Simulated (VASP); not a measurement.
# Co2Sn (P-6m2) in VASP: single point with PBE

Aim: the single point of Co2Sn with PBE.

All numbers are computed with VASP 6.6.1; they aren't measurements. Logs are shortened: lines on timing, memory, paths and dates and some standing lists are left out, and cuts for length are marked.

## Step 1: The cell of the first run

It takes space group P-6m2 (No. 187, hexagonal). The conventional cell has a = 2.972 Å, b = 2.972 Å, c = 6.272 Å, α = 90.00°, β = 90.00°, γ = 120.00°. Within 3.0 Å of Co (site symmetry 3m) lie 7 Co at 2.22 to 2.97 Å and 3 Sn at 2.66 Å. Sn (site symmetry -6m2) has 6 Co at 2.66 Å and 6 Sn at 2.97 Å within 3.5 Å.

The cell was generated, and may not be a known phase.

## Step 2: Single point, PBE, collinear spin, ferromagnetic start

INCAR

```
SYSTEM = Co2Sn
ALGO     = Normal         ! electronic algorithm
EDIFF    = 1E-6           ! SCF threshold, eV
ENCUT    = 690            ! plane-wave cutoff, eV
GGA      = PE             ! functional
GGA_COMPAT= .False.      
ISIF     = 2              ! what is computed and relaxed
ISMEAR   = 0              ! smearing method
ISPIN    = 2              ! spin polarisation
LASPH    = .True.         ! aspherical terms in the spheres
LCHARG   = .True.         ! write CHGCAR
LELF     = .True.         ! ELF
LMAXMIX  = 4              ! l up to which the mixer works
LORBIT   = 11             ! projections on sites
LREAL    = .False.        ! projectors in reciprocal space
LVHAR    = .True.       
LWAVE    = .False.        ! write WAVECAR
MAGMOM   = -3 -3 0        ! initial moments
NBANDS   = 35             ! bands
NELM     = 200            ! most SCF steps
PREC     = Accurate       ! precision mode
SIGMA    = 0.1            ! smearing width, eV
```

KPOINTS

```
k-points
0
Gamma
  6 6 4
  0 0 0
```

POSCAR

```
Co2Sn
1.0
    2.9724298420      0.0000000000      0.0000000000
   -1.4862149210      2.5741997541      0.0000000000
    0.0000000000      0.0000000000      6.2718362031
Co Sn
2 1
Direct
    0.6666666667      0.3333333333      0.6767454900
    0.6666666667      0.3333333333      0.3232545100
    0.0000000000      0.0000000000      0.0000000000
```

Potentials or basis: VASP PAW PBE potentials, release 64 (Co_sv, Sn_d).

Launch:

```sh
> cat potpaw_PBE.64/Co_sv/POTCAR potpaw_PBE.64/Sn_d/POTCAR > POTCAR
> mpirun -np 1 vasp_std > vasp.out
```

OUTCAR:

```text
SYSTEM = Co2Sn
   EDIFF = 1E-6
   ENCUT = 690
   GGA = PE
   ISIF = 2
   ISMEAR = 0
   ISPIN = 2
   LASPH = .True.
   LORBIT = 11
   LREAL = .False.
   NELM = 200
   PREC = Accurate

 ion  position               nearest neighbor table
   1  0.667  0.333  0.677-   2 2.22   3 2.66   3 2.66   3 2.66
   2  0.667  0.333  0.323-   1 2.22   3 2.66   3 2.66   3 2.66
   3  0.000  0.000  0.000-   1 2.66   2 2.66   1 2.66   2 2.66   1 2.66   2 2.66

  LATTYP: Found a hexagonal cell.
 ALAT       =     2.9724298420
 C/A-ratio  =     2.1100031074

  Lattice vectors:

 A1 = (   2.9724298420,   0.0000000000,   0.0000000000)
 A2 = (  -1.4862149210,   2.5741997541,   0.0000000000)
 A3 = (   0.0000000000,   0.0000000000,   6.2718362031)

Analysis of symmetry for initial positions (statically):
=====================================================================
 Subroutine PRICEL returns:
 Original cell was already a primitive cell.

 Routine SETGRP: Setting up the symmetry group for a
 hexagonal supercell.

 Subroutine GETGRP returns: Found 12 space group operations
 (whereof 12 operations were pure point group operations)
 out of a pool of 24 trial point group operations.

The static configuration has the point symmetry D_3h.

Analysis of symmetry for dynamics (positions and initial velocities):
=====================================================================
 Subroutine PRICEL returns:
 Original cell was already a primitive cell.

 Routine SETGRP: Setting up the symmetry group for a
 hexagonal supercell.

 Subroutine GETGRP returns: Found 12 space group operations
 (whereof 12 operations were pure point group operations)
 out of a pool of 24 trial point group operations.

The dynamic configuration has the point symmetry D_3h.

Analysis of structural, dynamic, and magnetic symmetry:
=====================================================================
 Subroutine PRICEL returns:
 Original cell was already a primitive cell.

 Routine SETGRP: Setting up the symmetry group for a
 hexagonal supercell.

 Subroutine GETGRP returns: Found 12 space group operations
 (whereof 12 operations were pure point group operations)
 out of a pool of 24 trial point group operations.

The overall configuration has the point symmetry D_3h.

 Subroutine INISYM returns: Found 12 space group operations
 (whereof 12 operations are pure point group operations),
 and found     1 'primitive' translations
[... 115 lines left out ...]
  Fermi-wavevector in a.u.,A,eV,Ry     =   1.637215  3.093888 36.470050  2.680473
  Thomas-Fermi vector in A             =   2.728392
   LORBIT       =     11    0 simple, 1 ext, 2 COOP (PROOUT), +10 PAW based schemes
   GGA     = PE    functional components
   LHFCALC =     F    Hartree Fock is set to
   AEXX    =    0.0000 exact exchange contribution
   IVDW    =     0    specifies the selected vdW correction
   LEPSILON=     F    determine dielectric tensor
   LRPA    =     F    only Hartree local field effects (RPA)
 spin polarized calculation
 Gauss-broadening in eV      SIGMA  =   0.10
  energy-cutoff  :      690.00
  volume of cell :       47.99
 maximum number of plane-waves:      1989
 NGX is ok and might be reduce to    28

 number of electron      47.9999995 magnetization      -2.7159649

 Free energy of the ion-electron system (eV)
  ---------------------------------------------------
  ext. energy  EPLUGINS =         0.00000000
  ---------------------------------------------------
  free energy    TOTEN  =       -15.93511250 eV

  energy without entropy =      -15.91113358  energy(sigma->0) =      -15.92312304

 E-fermi :  10.0995     XC(G=0): -12.0805

 val. band max:       10.0754333128   @ k =   0.3333  -0.0000   0.0000
 cond. band min:      10.1021102720   @ k =   0.3333   0.1667   0.5000
 fundamental gap:      0.0266769592
 Fermi energy:        10.0994846319

 spin component 1

 k-point     1 :       0.0000    0.0000    0.0000
  band No.  band energies     occupation
      1     -83.8929      1.00000
      2     -83.8540      1.00000
      3     -47.4779      1.00000
      4     -47.2012      1.00000
      5     -47.1260      1.00000
      6     -47.1260      1.00000
[... 787 lines left out ...]
     34      20.4092      0.00000
     35      20.4503      0.00000
 Fermi energy:        10.0994846319

 spin component 2

 k-point     1 :       0.0000    0.0000    0.0000
  band No.  band energies     occupation
      1     -85.6060      1.00000
      2     -85.5693      1.00000
      3     -49.0453      1.00000
      4     -48.8441      1.00000
      5     -48.8441      1.00000
      6     -48.8178      1.00000
[... 787 lines left out ...]
     34      20.1212      0.00000
     35      20.3020      0.00000

------------------------ aborting loop because EDIFF is reached ----------------------------------------

  FORCE on cell =-STRESS in cart. coord.  units (eV):
  Direction    XX          YY          ZZ          XY          YZ          ZX
  --------------------------------------------------------------------------------------
  -------------------------------------------------------------------------------------
  Total       -0.1452922     -0.1452922     -0.0543172      0.0000000     -0.0000000      0.0000000
  in kB       -4.8506988     -4.8506988     -1.8134248      0.0000000     -0.0000000      0.0000000
  external PRESSURE =      -3.8382742 kB  Pullay stress =       0.0000000 kB

 VOLUME and BASIS-vectors are now :
 -----------------------------------------------------------------------------
  energy-cutoff  :      690.00
  volume of cell :       47.99
      direct lattice vectors                 reciprocal lattice vectors
     2.972429842  0.000000000  0.000000000     0.336425098  0.194235121  0.000000000
    -1.486214921  2.574199754  0.000000000     0.000000000  0.388470241  0.000000000
     0.000000000  0.000000000  6.271836203     0.000000000  0.000000000  0.159442939

 POSITION                                       TOTAL-FORCE (eV/Angst)
 -----------------------------------------------------------------------------------
      1.48621      0.85807      4.24444        -0.000000      0.000000     -0.003545
      1.48621      0.85807      2.02740         0.000000     -0.000000      0.003545
      0.00000      0.00000      0.00000        -0.000000      0.000000      0.000000
 -----------------------------------------------------------------------------------
    total drift:                               -0.000006      0.000003      0.000000

  FREE ENERGIE OF THE ION-ELECTRON SYSTEM (eV)
  ---------------------------------------------------
  free  energy   TOTEN  =       -15.9351124952 eV

  energy  without entropy=      -15.9111335792  energy(sigma->0) =      -15.92312304

 total charge

# of ion       s       p       d       tot
------------------------------------------
    1        2.190   6.059   6.792  15.041
    2        2.190   6.059   6.792  15.041
    3        1.159   1.301  10.092  12.552
--------------------------------------------------
tot          5.539  13.419  23.676  42.634

 magnetization (x)

# of ion       s       p       d       tot
------------------------------------------
    1        0.000   0.002  -1.438  -1.435
    2        0.000   0.002  -1.438  -1.435
    3       -0.003   0.060   0.010   0.067
--------------------------------------------------
tot         -0.002   0.064  -2.866  -2.804
```

Run time: 2.5 min. Hardware: 1 thread of Intel Xeon Platinum 8259CL at 2.50GHz (Skylake/Cascade Lake), shared host; peak memory 0.27 GiB.

What came out:

```yaml
Free_energy: -15.9351 eV
Pressure: -0.4 GPa
Largest_force: 0.004 eV/Å
Net_moment: -2.72 μB per cell
Site_moments: Co -1.44; Sn +0.07 μB
Valence_electrons_inside_the_program's_atomic_spheres: Co 15.04; Sn 12.55
```

Forces on the atoms (eV/Å):
```
Co   0.000  0.000 -0.004
Co   0.000  0.000  0.004
Sn   0.000  0.000  0.000
```

Stress tensor (GPa, compression positive):
```
-0.49  0.00  0.00
 0.00 -0.49  0.00
 0.00  0.00 -0.18
```

Caveat: the k points lie up to 0.41 Å⁻¹ apart; spin-orbit coupling is left out, which moves the levels of the heavy elements.
